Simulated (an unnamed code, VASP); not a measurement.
**One calculation of TaVN2, two programs**

```
Ta V N
1.0
     3.09000    0.00000    0.00000
     0.00000    3.09000    0.00000
     0.00000    0.00000    4.35260
Ta V N
1 1 2
Direct
  0.00000 0.00000 0.00000
  0.50000 0.50000 0.50000
  0.50000 0.50000 0.00000
  0.00000 0.00000 0.50000
```

Change from the starting cell: volume scaled by 1.04.

Alike in both runs: task single point; functional PBEsol; k mesh 9 × 9 × 6; occupations fermi-dirac, width 0.05 eV; collinear spin.

|  | VASP | unnamed code |
| --- | --- | --- |
| version | VASP 6.6.1 | unnamed code |
| potentials or method | VASP PAW PBE potentials, release 64 (Ta_pv, V_sv, N), cutoff 520 eV | all-electron LAPW, scalar-relativistic |

```tsv
	VASP	unnamed code	unnamed code less VASP
gap on the k mesh at the Fermi level (eV)	none	none	-
pressure (GPa)	-20.3	-20.8	-0.57
traceless stress, the component that is largest in VASP (GPa)	-0.36	-0.38	-0.015
net moment per atom (μB)	0.29	0.29	+0.001
size of the moment on the site where the two differ most (μB)	0.05	0.05	-0.008
```

VASP's potentials were made for PBE, not for PBEsol. Site moments also hang on the region over which each program counts them. A gap of «none» marks a metal or a gap that the smearing closes. The unnamed code ran all-electron here, and VASP with PAW potentials.

Neither program's run includes spin-orbit coupling.

Run times:

|  | VASP | unnamed code |
| --- | --- | --- |
| wall time | not given | 41 s |
| run on | 1 core | 4 threads |
| processor | Intel Xeon Platinum 8488C (Sapphire Rapids) | Intel Xeon Platinum 8488C (Sapphire Rapids) |
| launch command | `mpirun -np 1 vasp_std > vasp.out` | `dft run input.yaml --threads 4 --pin off --max-ram 12288MiB --backend cpu --events-out ev --progress --plain --runs-dir out` |

Each time is that of a single run on a shared host, so it is rough. A run may also have computed things that aren't shown. The unnamed code was a development build. These times show the scale of the cost.
